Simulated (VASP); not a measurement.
# Al16HRu16 (a cell with a defect) in VASP: a series of runs, part 2 of 2

VASP 6.6.1.

### 3 Single point, PBE

Input file INCAR:

```
SYSTEM = Al16HRu16
PREC = Accurate
ENCUT = 520
EDIFF = 1E-6
ISMEAR = 1
SIGMA = 0.1
LREAL = Auto
LASPH = .TRUE.
NELM = 60
ALGO = Normal
ISIF = 2
LWAVE = .FALSE.
LCHARG = .TRUE.
GGA = PE
LELF = .TRUE.
LVHAR = .TRUE.
NBANDS = 158
LUSENCCL = .FALSE.
```

Input file KPOINTS:

```
regular mesh
0
G
  2 2 2
  0 0 0
```

Input file POSCAR:

```
Al16HRu16
1.0
    0.0000000000      6.0068828200      6.0068828200
    6.0068828200      0.0000000000      6.0068828200
    6.0068828200      6.0068828200      0.0000000000
Al Ru H
16 16 1
Direct
   -0.0001811179      0.0009502665     -0.0011022312
    0.2478182349      0.2533417080      0.2492787087
   -0.0032656878      0.0022536424      0.5003826635
    0.2491272797      0.2502517798      0.7496112169
    0.0022677900      0.5005995378     -0.0008957649
    0.2493127544      0.7505684388      0.2492893521
   -0.0003335699      0.4989577258      0.5009031041
    0.2493149127      0.7479676751      0.7520467637
    0.4994975203      0.0007680876     -0.0009045255
    0.7494663860      0.2478124487      0.2518970110
    0.5021103729      0.0007565313      0.4992605797
    0.7511171416      0.2504000116      0.7494585380
    0.4995031759      0.4994819880     -0.0023922770
    0.7622755082      0.7544676938      0.2453992523
    0.4956053659      0.4877977708      0.5120554774
    0.7505907936      0.7505732978      0.7465081306
    0.1242326773      0.1258291556      0.1244328909
    0.3745513971      0.3755224066      0.3741269354
    0.1268858679      0.1231993758      0.6236025924
    0.3749698663      0.3729015995      0.8770242401
    0.1272456461      0.6250389253      0.1247513135
    0.3691143965      0.8809667296      0.3780846467
    0.1243442305      0.6257349909      0.6243349774
    0.3746426891      0.8754296319      0.8740261442
    0.6243344650      0.1257269291      0.1243473735
    0.8729721691      0.3771007069      0.3742670858
    0.6250358414      0.1228280047      0.6269641449
    0.8738289078      0.3762500646      0.8766674366
    0.6283033004      0.6217769011      0.1188870078
    0.8771800696      0.8751142159      0.3748128016
    0.6244780152      0.6255888537      0.6227650749
    0.8745424870      0.8755077744      0.8741384294
    0.5508610248      0.6992192263      0.3006294063
```

Potentials or basis: VASP PAW PBE potentials, release 64 (Al, Ru_pv, H).

On the command line:

```console
$ cat potpaw_PBE.64/Al/POTCAR potpaw_PBE.64/Ru_pv/POTCAR potpaw_PBE.64/H/POTCAR > POTCAR
$ mpirun -np 1 vasp_std > vasp.out
```

Run time: 4.3 min. Hardware: 1 × NVIDIA H100 80GB with 1 thread of AMD EPYC 7R13 (Zen 3), shared host; peak memory 1.7 GiB.

It converged, with:

```
Free energy            : -231.7828 eV
Pressure               : 1.2 GPa
Largest force          : 0.014 eV/Å
Band gap on the k mesh : zero (an odd number of electrons rules out a gap without spin polarisation)
```

Forces on the atoms (eV/Å):
```
Al   0.000 -0.004  0.004
Al  -0.003  0.005 -0.001
Al  -0.003  0.005  0.002
Al  -0.001 -0.005 -0.005
Al   0.000 -0.003 -0.005
Al   0.000 -0.001 -0.003
Al   0.000  0.004 -0.001
Al   0.000 -0.003  0.006
Al   0.000 -0.001  0.003
Al   0.001 -0.003  0.005
Al   0.000 -0.002 -0.006
Al   0.000  0.005  0.001
Al   0.004  0.005  0.001
Al   0.000 -0.005  0.001
Al   0.000 -0.005  0.000
Al   0.004  0.005 -0.001
Ru  -0.002 -0.002  0.000
Ru   0.003  0.001 -0.001
Ru   0.008  0.001  0.000
Ru  -0.002 -0.003  0.003
Ru   0.001 -0.003 -0.003
Ru   0.014 -0.003  0.000
Ru  -0.002  0.001 -0.001
Ru   0.002 -0.002  0.000
Ru  -0.002  0.001  0.001
Ru   0.000  0.005  0.000
Ru   0.001 -0.003  0.003
Ru  -0.008  0.000 -0.001
Ru  -0.014 -0.003  0.000
Ru  -0.002 -0.003 -0.003
Ru   0.000  0.004  0.000
Ru   0.003  0.001  0.001
H    0.000  0.009  0.000
```

Stress tensor (GPa, compression positive):
```
1.31 0.00 0.00
0.00 0.82 0.00
0.00 0.00 1.43
```

Levels at points of the mesh, in eV from the Fermi level:
| k point | band 133 | band 134 | band 135 | band 136 | band 137 | band 138 | band 139 | band 140 |
| --- | --- | --- | --- | --- | --- | --- | --- | --- |
| (0.00, 0.00, 0.00) | -1.20 | -1.19 | -1.18 | 0.10 | 0.12 | 0.12 | 0.35 | 0.36 |
| (0.50, 0.00, 0.00) | -0.32 | -0.29 | -0.29 | -0.28 | -0.26 | -0.26 | 0.01 | 0.03 |
| (0.00, 0.50, 0.00) | -0.32 | -0.29 | -0.29 | -0.28 | -0.26 | -0.26 | 0.01 | 0.03 |
| (0.00, 0.00, 0.50) | -0.32 | -0.29 | -0.29 | -0.28 | -0.26 | -0.26 | 0.01 | 0.03 |
| (0.50, 0.50, 0.50) | -0.32 | -0.29 | -0.29 | -0.28 | -0.26 | -0.26 | 0.01 | 0.03 |
| (0.50, 0.50, 0.00) | -0.49 | -0.49 | 0.19 | 0.25 | 0.61 | 0.62 | 0.64 | 0.70 |
| (0.00, 0.50, 0.50) | -0.52 | -0.50 | 0.24 | 0.24 | 0.29 | 0.56 | 0.62 | 0.65 |
| (0.50, 0.00, 0.50) | -0.50 | -0.50 | 0.23 | 0.26 | 0.60 | 0.60 | 0.62 | 0.65 |

Caveat: the k points lie up to 0.45 Å⁻¹ apart, too coarse for converged energies and pressures of a metal.

### 4 Single point, PBE

Input file INCAR:

```
SYSTEM = Al16HRu16
ALGO = Normal
EDIFF = 1E-6
ENCUT = 520
GGA = PE
ISIF = 2
ISMEAR = 1
LASPH = .True.
LCHARG = .False.
LREAL = Auto
LUSENCCL = .False.
LWAVE = .False.
NBANDS = 158
NELM = 80
PREC = Accurate
SIGMA = 0.1
```

Input file KPOINTS:

```
k-points
0
Gamma
  2 2 2
  0 0 0
```

Input file POSCAR:

```
Al16HRu16
1.0
    0.0000000000      6.0068828200      6.0068828200
    6.0068828200      0.0000000000      6.0068828200
    6.0068828200      6.0068828200      0.0000000000
Al Ru H
16 16 1
Direct
    0.0010947442     -0.0001120381     -0.0003113096
    0.2535008665      0.2478132244      0.2489214531
    0.0023952523     -0.0032973841      0.5000708504
    0.2503416572      0.2492374239      0.7504011873
    0.0008312964      0.5021362311     -0.0027775638
    0.2504265598      0.7510953909      0.2484879504
    0.0008193934      0.4996135417      0.4999479913
    0.2479728746      0.7495979420      0.7501523061
    0.4990604262     -0.0001976899     -0.0001762145
    0.7480431423      0.2494570886      0.2500144493
    0.5006174733      0.0023740267      0.4974289643
    0.7505974621      0.2495041180      0.7500535860
    0.4995811621      0.4995275570      0.0028158532
    0.7546174340      0.7621226578      0.2375662291
    0.4880165949      0.4955066695      0.5040387154
    0.7506847786      0.7506586419      0.7517179268
    0.1233563268      0.1268315069      0.1256616822
    0.3729655742      0.3750548442      0.3745344411
    0.1258887551      0.1243635047      0.6249364458
    0.3755522736      0.3746001990      0.8751977785
    0.1257961946      0.6244568293      0.1249135404
    0.3772286006      0.8729719152      0.3749580386
    0.1229881658      0.6250339173      0.6245571309
    0.3762318273      0.8740177988      0.8727798855
    0.6252689810      0.1271382384      0.1223434054
    0.8812539979      0.3690330853      0.3710189739
    0.6257819759      0.1243595093      0.6250058662
    0.8755786749      0.3746306641      0.8752472218
    0.6256026816      0.6246759114      0.1265546578
    0.8756140510      0.8747069249      0.3751136933
    0.6218484049      0.6285066004      0.6304760079
    0.8751604047      0.8772138825      0.8724596695
    0.6995825665      0.5506057966      0.4488506902
```

On the command line:

```console
$ cat potpaw_PBE.64/Al/POTCAR potpaw_PBE.64/Ru_pv/POTCAR potpaw_PBE.64/H/POTCAR > POTCAR
$ mpirun -np 1 vasp_std > vasp.out
```

It took 4.6 min on 1 × NVIDIA H100 80GB with 1 thread of AMD EPYC 7R13 (Zen 3), shared host; peak memory 1.7 GiB.

Results (log left out):

| Item | Value |
| --- | --- |
| Free energy | -231.7828 eV |
| Pressure | 1.2 GPa |
| Largest force | 0.013 eV/Å |
| Band gap on the k mesh | zero (an odd number of electrons rules out a gap without spin polarisation) |

Forces in eV/Å, atoms in the order of the input:
```
Al  -0.001  0.002  0.001
Al   0.005 -0.001  0.002
Al   0.008 -0.003  0.000
Al  -0.003  0.005 -0.007
Al   0.002  0.002 -0.002
Al  -0.001 -0.003  0.003
Al   0.000  0.005  0.006
Al   0.002  0.000 -0.001
Al  -0.001 -0.002 -0.001
Al  -0.001  0.000  0.001
Al  -0.001  0.003 -0.004
Al  -0.001  0.011 -0.007
Al  -0.002 -0.002  0.003
Al  -0.004 -0.008  0.004
Al   0.002 -0.003  0.005
Al  -0.001  0.000  0.000
Ru   0.002  0.000  0.001
Ru  -0.005  0.001  0.003
Ru  -0.004 -0.005 -0.002
Ru   0.005  0.002  0.008
Ru  -0.005  0.005 -0.003
Ru   0.007  0.003  0.000
Ru   0.001  0.001  0.004
Ru  -0.011  0.001  0.000
Ru   0.006 -0.005  0.002
Ru   0.002  0.005 -0.004
Ru  -0.003  0.001  0.007
Ru   0.004 -0.006 -0.001
Ru  -0.007  0.001 -0.004
Ru   0.004  0.004 -0.006
Ru   0.000 -0.001 -0.007
Ru  -0.007 -0.004  0.001
H    0.005 -0.005 -0.002
```

Stress tensor (GPa, compression positive):
```
1.30 0.00 0.00
0.00 0.82 0.00
0.00 0.00 1.43
```

Levels at points of the mesh, in eV from the Fermi level:
| k point | band 132 | band 133 | band 134 | band 135 | band 136 | band 137 | band 138 | band 139 | band 140 | band 141 |
| --- | --- | --- | --- | --- | --- | --- | --- | --- | --- | --- |
| (0.00, 0.00, 0.00) | -1.21 | -1.20 | -1.18 | -1.18 | 0.10 | 0.12 | 0.12 | 0.35 | 0.36 | 0.38 |
| (0.50, 0.00, 0.00) | -0.46 | -0.32 | -0.29 | -0.29 | -0.28 | -0.26 | -0.26 | 0.01 | 0.03 | 0.06 |
| (0.00, 0.50, 0.00) | -0.46 | -0.32 | -0.29 | -0.29 | -0.28 | -0.26 | -0.25 | 0.01 | 0.03 | 0.06 |
| (0.00, 0.00, 0.50) | -0.46 | -0.32 | -0.29 | -0.29 | -0.28 | -0.26 | -0.25 | 0.01 | 0.03 | 0.06 |
| (0.50, 0.50, 0.50) | -0.46 | -0.32 | -0.29 | -0.29 | -0.28 | -0.26 | -0.26 | 0.01 | 0.03 | 0.06 |
| (0.50, 0.50, 0.00) | -0.50 | -0.49 | -0.49 | 0.19 | 0.25 | 0.61 | 0.62 | 0.64 | 0.70 | 1.40 |
| (0.00, 0.50, 0.50) | -0.52 | -0.51 | -0.51 | 0.24 | 0.24 | 0.29 | 0.56 | 0.62 | 0.65 | 1.49 |
| (0.50, 0.00, 0.50) | -0.51 | -0.50 | -0.50 | 0.23 | 0.26 | 0.60 | 0.60 | 0.62 | 0.65 | 1.38 |

Caveat: the k points lie up to 0.45 Å⁻¹ apart, too coarse for converged energies and pressures of a metal.

### 5 Single point, PBE

Input file INCAR:

```
PREC = Accurate
ENCUT = 520
EDIFF = 1E-7
ISMEAR = 1
SIGMA = 0.1
LREAL = Auto
LASPH = T
NELM = 80
ALGO = Normal
ISIF = 2
LWAVE = F
LCHARG = T
GGA = PE
LELF = T
LVHAR = T
NBANDS = 158
LUSENCCL = F
```

Input file KPOINTS:

```
regular mesh
0
Gamma
  2 2 2
```

Input file POSCAR:

```
Al16HRu16
1.0
    0.0000000000      6.0068828200      6.0068828200
    6.0068828200      0.0000000000      6.0068828200
    6.0068828200      6.0068828200      0.0000000000
Al Ru H
16 16 1
Direct
    0.0022501687     -0.0016465279     -0.0019596687
    0.2503602193      0.2504594388      0.2472471238
   -0.0003959624     -0.0002845902      0.4979713421
    0.2517332276      0.2478092289      0.7485558042
    0.0022395143      0.4963623545     -0.0020116091
    0.2519240087      0.7454833287      0.2482542185
    0.0047831797      0.4980648183      0.4956157943
    0.2519653779      0.7478998067      0.7483611109
    0.5046234613     -0.0018625301     -0.0044425704
    0.7537352793      0.2478249609      0.2464941542
    0.5021530452     -0.0018356443      0.4981741095
    0.7519990210      0.2453214161      0.7484009818
    0.5021183350      0.4968595342      0.0010574536
    0.7650917519      0.7519656426      0.2352052707
    0.4980890405      0.4850716399      0.5022114781
    0.7531856598      0.7479733057      0.7499621909
    0.1294431777      0.1206564239      0.1237861670
    0.3775108601      0.3703089550      0.3726264632
    0.1267957147      0.1232647651      0.6231827908
    0.3771052421      0.3728760935      0.8734750048
    0.1298782619      0.6223529927      0.1205434702
    0.3723365458      0.8777567597      0.3696547888
    0.1268861942      0.6231843724      0.6231174491
    0.3771469442      0.8729133990      0.8734875737
    0.6268875410      0.1231752012      0.1231225949
    0.8754939388      0.3745708993      0.3732161201
    0.6277231657      0.1202401514      0.6226812828
    0.8764606632      0.3736373036      0.8708101451
    0.6270802366      0.6229826038      0.1247319987
    0.8771890776      0.8729610943      0.3733861750
    0.6308688073      0.6192236658      0.6288376373
    0.8797934234      0.8725846928      0.8703252846
    0.5549815270      0.6954713660      0.4466334837
```

Potentials or basis: VASP PAW PBE potentials, release 64 (Al, Ru_pv, H).

On the command line:

```console
$ cat potpaw_PBE.64/Al/POTCAR potpaw_PBE.64/Ru_pv/POTCAR potpaw_PBE.64/H/POTCAR > POTCAR
$ mpirun -np 1 vasp_std > vasp.out
```

OUTCAR:

```text
PREC = Accurate
   ENCUT = 520
   EDIFF = 1E-7
   ISMEAR = 1
   LREAL = Auto
   LASPH = T
   NELM = 80
   ISIF = 2
   GGA = PE

 ion  position               nearest neighbor table
   1  0.002  0.998  0.998-  19 2.60  24 2.60  17 2.60  28 2.60  30 2.60  25 2.60  32 2.61  21 2.61
                            14 2.91  10 2.99   4 3.00   6 3.00  12 3.00   8 3.00
   2  0.250  0.250  0.247-  21 2.58  18 2.58  22 2.59  20 2.59  17 2.60  26 2.60  19 2.61  25 2.61
                             7 2.98   5 2.99  13 2.99   3 3.01  11 3.02   9 3.03
[... 1513 lines left out ...]
  Total        2.2509132      3.4947655      3.9157810      0.0492481     -0.0000302     -0.0095802
  in kB        8.3193972     12.9166873     14.4727646      0.1820214     -0.0001117     -0.0354085
  external PRESSURE =      11.9029497 kB  Pullay stress =       0.0000000 kB

 VOLUME and BASIS-vectors are now :
 -----------------------------------------------------------------------------
  energy-cutoff  :      520.00
  volume of cell :      433.49
      direct lattice vectors                 reciprocal lattice vectors
     0.000000000  6.006882820  6.006882820    -0.083237848  0.083237848  0.083237848
     6.006882820  0.000000000  6.006882820     0.083237848 -0.083237848  0.083237848
     6.006882820  6.006882820  0.000000000     0.083237848  0.083237848 -0.083237848

 POSITION                                       TOTAL-FORCE (eV/Angst)
 -----------------------------------------------------------------------------------
     11.99210      6.00863      6.01051        -0.003331      0.000579      0.007902
      2.98967      2.98907      3.00837        -0.000635      0.006495     -0.001862
      8.99643      8.99576     12.00968        -0.001105      0.007680      0.002217
      5.98505      6.00862      3.00069        -0.003033      0.000804     -0.007414
      8.97639      6.00825      2.99504         0.002536      0.002246      0.002645
      5.96926      3.00451      5.99131         0.000870      0.000882      0.002060
[... 25 lines left out ...]
     10.46946     10.51276     10.52633        -0.001367      0.001356      0.001155
      6.86049      6.01658      7.51132         0.000131     -0.046345     -0.006433
 -----------------------------------------------------------------------------------
    total drift:                                0.016636     -0.001833      0.000256

  FREE ENERGIE OF THE ION-ELECTRON SYSTEM (eV)
  ---------------------------------------------------
  free  energy   TOTEN  =      -231.7821312559 eV

  energy  without entropy=     -231.7630843365  energy(sigma->0) =     -231.77578228
```

Wall time 5.4 min (1 × NVIDIA H100 80GB with 1 thread of AMD EPYC 7R13 (Zen 3), shared host); peak memory 1.7 GiB.

Results:

```
Free energy            : -231.7821 eV
Pressure               : 1.2 GPa
Largest force          : 0.047 eV/Å
Band gap on the k mesh : zero (an odd number of electrons rules out a gap without spin polarisation)
```

Forces on the atoms (eV/Å):
```
Al  -0.003  0.001  0.008
Al  -0.001  0.006 -0.002
Al  -0.001  0.008  0.002
Al  -0.003  0.001 -0.007
Al   0.003  0.002  0.003
Al   0.001  0.001  0.002
Al  -0.001  0.001 -0.002
Al   0.007  0.000 -0.003
Al   0.001  0.001 -0.002
Al   0.003  0.003 -0.003
Al   0.005  0.000  0.002
Al  -0.002  0.001  0.002
Al  -0.001 -0.007  0.001
Al   0.005  0.000  0.009
Al   0.006  0.000 -0.004
Al  -0.001 -0.006 -0.001
Ru  -0.003  0.004 -0.001
Ru  -0.001  0.001 -0.001
Ru  -0.002  0.003  0.000
Ru   0.002  0.001  0.003
Ru  -0.002  0.001  0.004
Ru   0.000 -0.018  0.000
Ru   0.001  0.004  0.002
Ru   0.001  0.000  0.000
Ru   0.001  0.004 -0.002
Ru  -0.003  0.006  0.000
Ru  -0.002  0.001 -0.004
Ru  -0.004  0.005  0.000
Ru   0.000  0.004  0.001
Ru   0.002  0.001 -0.003
Ru  -0.006  0.016  0.000
Ru  -0.001  0.001  0.001
H    0.000 -0.046 -0.006
```

Caveat: the k points lie up to 0.45 Å⁻¹ apart, too coarse for converged energies and pressures of a metal.

### 6 Single point, PBE

INCAR, as its differences from that of step 5:

```diff
@@ -2,3 +2,3 @@
 ENCUT = 520
-EDIFF = 1E-7
+EDIFF = 1E-6
 ISMEAR = 1
```

Input file KPOINTS:

```
Automatic mesh
0
Gamma
  2 2 2
```

Input file POSCAR:

```
Al16HRu16
1.0
    0.0000000000      6.0068828200      6.0068828200
    6.0068828200      0.0000000000      6.0068828200
    6.0068828200      6.0068828200      0.0000000000
Al Ru H
16 16 1
Direct
    0.0005104977      0.0001420870     -0.0005624381
    0.2485098419      0.2525335595      0.2498185074
   -0.0025740472      0.0014455085      0.5009223736
    0.2498189236      0.2494436873      0.7501509743
    0.0029593552      0.4997914209     -0.0003560083
    0.2500043775      0.7497602559      0.2498290786
    0.0003580060      0.4981496376      0.5014428598
    0.2500065417      0.7471595725      0.7525865137
    0.5001891314     -0.0000400374     -0.0003648315
    0.7501579663      0.2470043190      0.2524367539
    0.5028020507     -0.0000516075      0.4998003274
    0.7518087393      0.2495918507      0.7499983161
    0.5001948748      0.4986737863     -0.0018525415
    0.7629671890      0.7536595328      0.2459389577
    0.4962969296      0.4869896064      0.5125952332
    0.7512824264      0.7497651669      0.7470477841
    0.1249243614      0.1250209173      0.1249726393
    0.3752431282      0.3747142349      0.3746666228
    0.1275774845      0.1223912672      0.6241423568
    0.3756614816      0.3720934080      0.8775640641
    0.1279372385      0.6242307553      0.1252911073
    0.3698060319      0.8801585878      0.3786244160
    0.1250358168      0.6249268735      0.6248747666
    0.3753342736      0.8746215229      0.8745659200
    0.6250260930      0.1249187844      0.1248871540
    0.8736637882      0.3762925077      0.3748068786
    0.6257275383      0.1220198599      0.6275038340
    0.8745205554      0.3754419002      0.8772071402
    0.6289948736      0.6209687473      0.1194267512
    0.8778716279      0.8743060515      0.3753525860
    0.6251696783      0.6247806246      0.6233048175
    0.8752341535      0.8746996000      0.8746781247
    0.5515527103      0.6984110770      0.3011691012
```

Potentials or basis: VASP PAW PBE potentials, release 64 (Al, Ru_pv, H).

On the command line:

```console
$ cat potpaw_PBE.64/Al/POTCAR potpaw_PBE.64/Ru_pv/POTCAR potpaw_PBE.64/H/POTCAR > POTCAR
$ mpirun -np 1 vasp_std > vasp.out
```

It took 5.2 min on 1 × NVIDIA H100 80GB with 1 thread of AMD EPYC 7R13 (Zen 3), shared host; peak memory 1.7 GiB.

It converged, with:

| Quantity | Value |
| --- | --- |
| Free energy | -231.7828 eV |
| Pressure | 1.2 GPa |
| Largest force | 0.014 eV/Å |
| Band gap on the k mesh | zero (an odd number of electrons rules out a gap without spin polarisation) |

Forces in eV/Å, atoms in the order of the input:
```
Al  -0.001 -0.004  0.005
Al  -0.002  0.005 -0.002
Al  -0.002  0.005  0.002
Al  -0.001 -0.004 -0.005
Al   0.001 -0.004 -0.005
Al  -0.002 -0.001 -0.005
Al   0.001  0.002  0.001
Al   0.000 -0.005  0.005
Al  -0.003 -0.001  0.004
Al   0.001 -0.005  0.005
Al   0.000 -0.004 -0.005
Al   0.000  0.003 -0.001
Al   0.003  0.005  0.002
Al   0.000 -0.005  0.002
Al   0.001 -0.005 -0.001
Al   0.004  0.005 -0.002
Ru  -0.002 -0.002  0.000
Ru   0.003  0.001 -0.001
Ru   0.007  0.002  0.000
Ru  -0.002 -0.001  0.002
Ru   0.001 -0.001 -0.002
Ru   0.014 -0.001  0.000
Ru  -0.003  0.001 -0.001
Ru   0.003 -0.002  0.000
Ru  -0.003  0.000  0.001
Ru  -0.001  0.006  0.000
Ru   0.001 -0.002  0.002
Ru  -0.007  0.001  0.000
Ru  -0.014 -0.002  0.000
Ru  -0.002 -0.001 -0.002
Ru   0.001  0.005  0.000
Ru   0.003  0.001  0.001
H    0.001  0.010  0.000
```

Stress tensor (GPa, compression positive):
```
1.31 0.00 0.00
0.00 0.83 0.00
0.00 0.00 1.43
```

Levels at points of the mesh, in eV from the Fermi level:
| k point | band 134 | band 135 | band 136 | band 137 | band 138 | band 139 |
| --- | --- | --- | --- | --- | --- | --- |
| (0.00, 0.00, 0.00) | -1.19 | -1.18 | 0.10 | 0.12 | 0.12 | 0.35 |
| (0.50, 0.00, 0.00) | -0.29 | -0.29 | -0.28 | -0.26 | -0.26 | 0.01 |
| (0.00, 0.50, 0.00) | -0.29 | -0.29 | -0.28 | -0.26 | -0.26 | 0.01 |
| (0.00, 0.00, 0.50) | -0.29 | -0.29 | -0.28 | -0.26 | -0.26 | 0.01 |
| (0.50, 0.50, 0.50) | -0.29 | -0.29 | -0.28 | -0.26 | -0.26 | 0.01 |
| (0.50, 0.50, 0.00) | -0.49 | 0.19 | 0.25 | 0.61 | 0.62 | 0.64 |
| (0.00, 0.50, 0.50) | -0.50 | 0.24 | 0.24 | 0.29 | 0.56 | 0.62 |
| (0.50, 0.00, 0.50) | -0.50 | 0.23 | 0.26 | 0.60 | 0.60 | 0.62 |

Caveat: the k points lie up to 0.45 Å⁻¹ apart, too coarse for converged energies and pressures of a metal.

### 7 Summary

| cell | gap on the mesh (eV) | pressure (GPa) | largest force (eV/Å) |
| --- | --- | --- | --- |
| as given, atomic positions A | none | 1.2 | 0.01 |
| as given, atomic positions B | none | 1.2 | 0.01 |
| as given, atomic positions C | none | 1.2 | 0.05 |

Alike in all rows: task single point; level PBE; potentials or basis VASP PAW PBE potentials, release 64 (Al, Ru_pv, H); no spin polarisation; k mesh 2 × 2 × 2; cutoff (eV) 520; smearing methfessel-paxton 0.1 eV.

Caveats: all runs use coarse meshes.

Total energies depend on the potentials used, so only differences within one code and one set of settings carry meaning.
